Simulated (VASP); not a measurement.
# MnAs (P1) in VASP: a series of runs

MnAs is run at these levels: r2SCAN; tasks: single point.

All numbers are computed with VASP 6.6.1; they aren't measurements. Logs are shortened: lines on timing, memory, paths and dates and some standing lists are left out, and cuts for length are marked.

## 1. The cell of the first run

The typed cell holds 4 atoms: a = 3.666 Å, b = 3.671 Å, c = 5.749 Å, α = 90.34°, β = 90.01°, γ = 118.86°.

## 2. Single point, r2SCAN, collinear spin, ferromagnetic start

File POSCAR:

```
MnAs
1.0
    3.6661892373      0.0349216026     -0.0001397663
   -1.8028551864      3.1981519099     -0.0108418697
   -0.0002096494     -0.0193276794      5.7487367100
Mn As
2 2
Direct
    0.9764200000      0.9787700000      0.9745100000
    0.0147000000      0.9619200000      0.4785300000
    0.2995700000      0.6308200000      0.2759100000
    0.6538200000      0.2972400000      0.7275000000
```

File INCAR.step1:

```
ALGO = Normal
EDIFF = 1E-4
ENCUT = 520
GGA = PE
ISMEAR = -1
ISPIN = 2
LASPH = True
LCHARG = False
LMAXMIX = 4
LREAL = False
LWAVE = True
MAGMOM = 4 4 0 0
NBANDS = 30
NELM = 150
PREC = Accurate
SIGMA = 0.05
```

File INCAR.step2:

```
ALGO = Normal
EDIFF = 1E-6
ENCUT = 520
ISIF = 2
ISMEAR = -1
ISPIN = 2
ISTART = 1
LASPH = True
LCHARG = False
LMAXMIX = 4
LMIXTAU = True
LORBIT = 11
LREAL = False
LWAVE = False
MAGMOM = 4 4 0 0
METAGGA = R2SCAN
NBANDS = 30
NELM = 150
PREC = Accurate
SIGMA = 0.05
```

File KPOINTS:

```
k-points
0
Gamma
  5 5 3
```

Potentials or basis: VASP PAW PBE potentials, release 64 (Mn_pv, As).

Run with:

```
$ cat potpaw_PBE.64/Mn_pv/POTCAR potpaw_PBE.64/As/POTCAR > POTCAR
$ cp INCAR.step1 INCAR
$ mpirun -np 1 vasp_std > vasp.out
$ cp INCAR.step2 INCAR
$ mpirun -np 1 vasp_std > vasp.out
```

OUTCAR:

```text
EDIFF = 1E-6
   ENCUT = 520
   ISIF = 2
   ISMEAR = -1
   ISPIN = 2
   ISTART = 1
   LASPH = True
   LORBIT = 11
   LREAL = False
   METAGGA = R2SCAN
   NELM = 150
   PREC = Accurate

 ion  position               nearest neighbor table
   1  0.976  0.979  0.975-   4 2.48   4 2.60   4 2.60   3 2.71   3 2.74   3 2.79   2 2.86   2 2.90

   2  0.015  0.962  0.479-   3 2.27   3 2.46   4 2.50   3 2.57   4 2.58   4 2.62   1 2.86   1 2.90

   3  0.300  0.631  0.276-   2 2.27   2 2.46   2 2.57   1 2.71   1 2.74   1 2.79
   4  0.654  0.297  0.727-   1 2.48   2 2.50   2 2.58   1 2.60   1 2.60   2 2.62

  LATTYP: Found a triclinic cell.
 ALAT       =     3.7316080607
 B/A-ratio  =     0.9825135695
 C/A-ratio  =     1.5405608281
 COS(alpha) =     0.0001066112
 COS(beta)  =     0.0058739552
 COS(gamma) =     0.5075679315

  Lattice vectors:

 A1 = (   1.8633340509,   3.2330735125,  -0.0109816360)
 A2 = (   3.6661892373,   0.0349216026,  -0.0001397663)
 A3 = (   0.0002096494,   0.0193276794,  -5.7487367100)

Analysis of symmetry for initial positions (statically):
=====================================================================
 Subroutine PRICEL returns:
 Original cell was already a primitive cell.

 Routine SETGRP: Setting up the symmetry group for a
 triclinic supercell.

 Subroutine GETGRP returns: Found  1 space group operations
 (whereof  1 operations were pure point group operations)
 out of a pool of  2 trial point group operations.

The static configuration has the point symmetry C_1 .

Analysis of symmetry for dynamics (positions and initial velocities):
=====================================================================
 Subroutine PRICEL returns:
 Original cell was already a primitive cell.

 Routine SETGRP: Setting up the symmetry group for a
 triclinic supercell.

 Subroutine GETGRP returns: Found  1 space group operations
 (whereof  1 operations were pure point group operations)
 out of a pool of  2 trial point group operations.

The dynamic configuration has the point symmetry C_1 .

Analysis of structural, dynamic, and magnetic symmetry:
=====================================================================
 Subroutine PRICEL returns:
 Original cell was already a primitive cell.

 Routine SETGRP: Setting up the symmetry group for a
 triclinic supercell.

 Subroutine GETGRP returns: Found  1 space group operations
 (whereof  1 operations were pure point group operations)
 out of a pool of  2 trial point group operations.

The overall configuration has the point symmetry C_1 .

 Subroutine INISYM returns: Found  1 space group operations
 (whereof  1 operations are pure point group operations),
 and found     1 'primitive' translations

----------------------------------------------------------------------------------------

                                     Primitive cell

  volume of cell :      67.7653

  direct lattice vectors                    reciprocal lattice vectors
     3.666189237  0.034921603 -0.000139766     0.271305990  0.152941795  0.000524096
    -1.802855186  3.198151910 -0.010841870    -0.002962467  0.311014131  0.001045545
    -0.000209649 -0.019327679  5.748736710     0.000001009  0.000590278  0.173953246

  length of vectors
     3.666355556  3.671318565  5.748769204     0.311445673  0.311029997  0.173954247

  position of ions in fractional coordinates (direct lattice)
     0.976420000  0.978770000  0.974510000
     0.014700000  0.961920000  0.478530000
     0.299570000  0.630820000  0.275910000
     0.653820000  0.297240000  0.727500000

  ion indices of the primitive-cell ions
   primitive index   ion index
                 1           1
                 2           2
                 3           3
                 4           4

----------------------------------------------------------------------------------------

 KPOINTS: k-points

Automatic generation of k-mesh.
 Grid dimensions read from file:
 generate k-points for:    5    5    3

 Generating k-lattice:

  Cartesian coordinates                     Fractional coordinates (reciprocal lattice)
     0.054261198  0.030588359  0.000104819     0.200000000 -0.000000000 -0.000000000
    -0.000592493  0.062202826  0.000209109     0.000000000  0.200000000 -0.000000000
     0.000000336  0.000196759  0.057984415     0.000000000  0.000000000  0.333333333

  Length of vectors
     0.062289135  0.062205999  0.057984749

  Shift w.r.t. Gamma in fractional coordinates (k-lattice)
     0.000000000  0.000000000  0.000000000

 Subroutine IBZKPT returns following result:
 ===========================================

 Found     38 irreducible k-points:

 Following reciprocal coordinates:
            Coordinates               Weight
  0.000000  0.000000  0.000000      1.000000
  0.200000  0.000000  0.000000      2.000000
  0.400000  0.000000  0.000000      2.000000
  0.000000  0.200000  0.000000      2.000000
  0.200000  0.200000  0.000000      2.000000
  0.400000  0.200000 -0.000000      2.000000
[... 16 lines left out ...]
 -0.200000  0.200000  0.333333      2.000000
  0.000000  0.400000  0.333333      2.000000
 [... further k-points ...]
   k-points           NKPTS =     38   k-points in BZ     NKDIM =     38   number of bands    NBANDS=     30
   number of dos      NEDOS =    301   number of ions     NIONS =      4
   total plane-waves  NPLWV =  37632
   dimension x,y,z NGX =    28 NGY =   28 NGZ =   48
   dimension x,y,z NGXF=    56 NGYF=   56 NGZF=   96
   ions per type =               2   2
   NGX,Y,Z   is equivalent  to a cutoff of  12.70, 12.68, 13.88 a.u.
   NGXF,Y,Z  is equivalent  to a cutoff of  25.39, 25.36, 27.76 a.u.
 SYSTEM =  unknown system
   PREC   = accura    normal or accurate (medium, high low for compatibility)
   ISTART =      1    job   : 0-new  1-cont  2-samecut
   ICHARG =      0    charge: 1-file 2-atom 10-const
   ISPIN  =      2    spin polarized calculation?
   LNONCOLLINEAR =      F non collinear calculations
   LSORBIT =      F    spin-orbit coupling
   LASPH  =      T    aspherical Exc in radial PAW
   ENCUT  =  520.0 eV  38.22 Ry    6.18 a.u.   6.82  6.83 10.69*2*pi/ulx,y,z
   NELM   =    150;   NELMIN=  2; NELMDL=  0     # of ELM steps
   EDIFF  = 0.1E-05   stopping-criterion for ELM
   LREAL  =      F    real-space projection
[... 7 lines left out ...]
   TEBEG  =    0.0;   TEEND  =   0.0 temperature during run
   PSTRESS=    0.0 pullay stress
   NELECT =      36.0000    total number of electrons
   NUPDOWN=      -1.0000    fix difference up-down
   EMIN   =  10.00;   EMAX   =-10.00  energy-range for DOS
   EFERMI =   0.00;   METHOD = LEGACY
   ISMEAR =    -1;   SIGMA  =   0.05  broadening in eV -4-tet -1-fermi 0-gaus
   EFERMI_NEDOS =   21; number of points for ismear=-14 and -15
   IALGO  =     38    algorithm
   IMIX   =      4    mixing-type and parameters
     AMIX     =   0.40;   BMIX     =  1.00
     AMIX_MAG =   1.60;   BMIX_MAG =  1.00
  volume/ion in A,a.u.               =      16.94       114.33
  Fermi-wavevector in a.u.,A,eV,Ry     =   1.325887  2.505564 23.918730  1.757977
  Thomas-Fermi vector in A             =   2.455315
   LORBIT       =     11    0 simple, 1 ext, 2 COOP (PROOUT), +10 PAW based schemes
   METAGGA = R2SCAN    functional components
   LHFCALC =     F    Hartree Fock is set to
   AEXX    =    0.0000 exact exchange contribution
   IVDW    =     0    specifies the selected vdW correction
   LEPSILON=     F    determine dielectric tensor
   LRPA    =     F    only Hartree local field effects (RPA)
 spin polarized calculation
  energy-cutoff  :      520.00
  volume of cell :       67.77
 maximum number of plane-waves:      1837
   NGX = 13   NGY = 13   NGZ = 21

 number of electron      35.9999997 magnetization       7.1824315

 Free energy of the ion-electron system (eV)
  ---------------------------------------------------
  ext. energy  EPLUGINS =         0.00000000
  ---------------------------------------------------
  free energy    TOTEN  =       -60.48005109 eV

  energy without entropy =      -60.47376822  energy(sigma->0) =      -60.47690966

 E-fermi :   6.9630     XC(G=0): -11.8035

 val. band max:        6.8401569142   @ k =  -0.2000   0.4000  -0.0000
 cond. band min:       7.0399587586   @ k =   0.4000   0.2000  -0.0000
 fundamental gap:      0.1998018444
 Fermi energy:         6.9630021116

 spin component 1

 k-point     1 :       0.0000    0.0000    0.0000
  band No.  band energies     occupation
      1     -45.9212      1.00000
      2     -45.8988      1.00000
      3     -45.7859      1.00000
      4     -45.7592      1.00000
      5     -45.7452      1.00000
      6     -45.5805      1.00000
[... 22 lines left out ...]
     29      16.5590      0.00000
     30      16.8264      0.00000
[... 728 lines left out ...]
  band No.  band energies     occupation
      1     -45.9247      1.00000
      2     -45.9020      1.00000
      3     -45.7786      1.00000
      4     -45.7650      1.00000
      5     -45.7484      1.00000
      6     -45.5861      1.00000
[... 22 lines left out ...]
     29      15.6536      0.00000
     30      17.3377      0.00000

 [... further k-points ...]

 spin component 2

 k-point     1 :       0.0000    0.0000    0.0000
  band No.  band energies     occupation
      1     -40.9758      1.00000
      2     -40.8780      1.00000
      3     -40.8551      1.00000
      4     -40.4856      1.00000
      5     -40.4559      1.00000
      6     -40.4379      1.00000
[... 22 lines left out ...]
     29      17.7010      0.00000
     30      18.2019      0.00000
[... 728 lines left out ...]
  band No.  band energies     occupation
      1     -40.9806      1.00000
      2     -40.8842      1.00000
      3     -40.8500      1.00000
      4     -40.4900      1.00000
      5     -40.4623      1.00000
      6     -40.4416      1.00000
[... 22 lines left out ...]
     29      16.6226      0.00000
     30      18.3840      0.00000

 [... further k-points ...]

------------------------ aborting loop because EDIFF is reached ----------------------------------------

  FORCE on cell =-STRESS in cart. coord.  units (eV):
  Direction    XX          YY          ZZ          XY          YZ          ZX
  --------------------------------------------------------------------------------------
  -------------------------------------------------------------------------------------
  Total        2.9419995      1.7036916      1.3468704     -1.5895026      0.5212709     -0.8104125
  in kB       69.5578256     40.2804565     31.8441175    -37.5806805     12.3244306    -19.1606197
  external PRESSURE =      47.2274665 kB  Pullay stress =       0.0000000 kB

 VOLUME and BASIS-vectors are now :
 -----------------------------------------------------------------------------
  energy-cutoff  :      520.00
  volume of cell :       67.77
      direct lattice vectors                 reciprocal lattice vectors
     3.666189237  0.034921603 -0.000139766     0.271305990  0.152941795  0.000524096
    -1.802855186  3.198151910 -0.010841870    -0.002962467  0.311014131  0.001045545
    -0.000209649 -0.019327679  5.748736710     0.000001009  0.000590278  0.173953246

 POSITION                                       TOTAL-FORCE (eV/Angst)
 -----------------------------------------------------------------------------------
      1.81496      3.14552      5.59145         0.240229     -0.266628      0.720283
     -1.68041      3.06763      2.74051        -1.644668      0.370354      1.186459
     -0.03905      2.02259      1.57925         1.462505     -0.376248     -2.063392
      1.86099      0.95939      4.17889        -0.058066      0.272523      0.156649
 -----------------------------------------------------------------------------------
    total drift:                               -0.018794     -0.020953      0.000155

  FREE ENERGIE OF THE ION-ELECTRON SYSTEM (eV)
  ---------------------------------------------------
  free  energy   TOTEN  =       -60.4800510923 eV

  energy  without entropy=      -60.4737682200  energy(sigma->0) =      -60.47690966

 total charge

# of ion       s       p       d       tot
------------------------------------------
    1        0.280   6.215   4.971  11.465
    2        0.338   6.306   5.044  11.689
    3        1.238   1.606   0.051   2.896
    4        1.234   1.596   0.048   2.878
--------------------------------------------------
tot          3.091  15.723  10.115  28.928

 magnetization (x)

# of ion       s       p       d       tot
------------------------------------------
    1        0.044   0.028   3.823   3.894
    2        0.042   0.041   3.380   3.463
    3        0.018  -0.181   0.011  -0.151
    4        0.020  -0.184   0.009  -0.155
--------------------------------------------------
tot          0.124  -0.296   7.223   7.052
```

Wall time 9.3 min (1 thread of Intel Xeon Platinum 8375C at 2.90GHz (Ice Lake), shared host); peak memory 0.3 GiB.

Results:

```yaml
Free_energy: -60.4801 eV
Pressure: 4.7 GPa
Largest_force: 2.557 eV/Å
Net_moment: 7.18 μB per cell
Site_moments: Mn +3.89, +3.46; As -0.15 μB
Valence_electrons_inside_the_program's_atomic_spheres: Mn 11.46, 11.69; As 2.90, 2.88
```

Forces in eV/Å, atoms in the order of the input:
```
Mn   0.240 -0.267  0.720
Mn  -1.645  0.370  1.186
As   1.463 -0.376 -2.063
As  -0.058  0.273  0.157
```

Caveat: the k points lie up to 0.39 Å⁻¹ apart; the PAW data sets were made with another functional, which shifts forces and pressure a little; the run started ferromagnetic, and an antiferromagnetic order may lie lower in energy.

(Continued in part 2 of 2.)
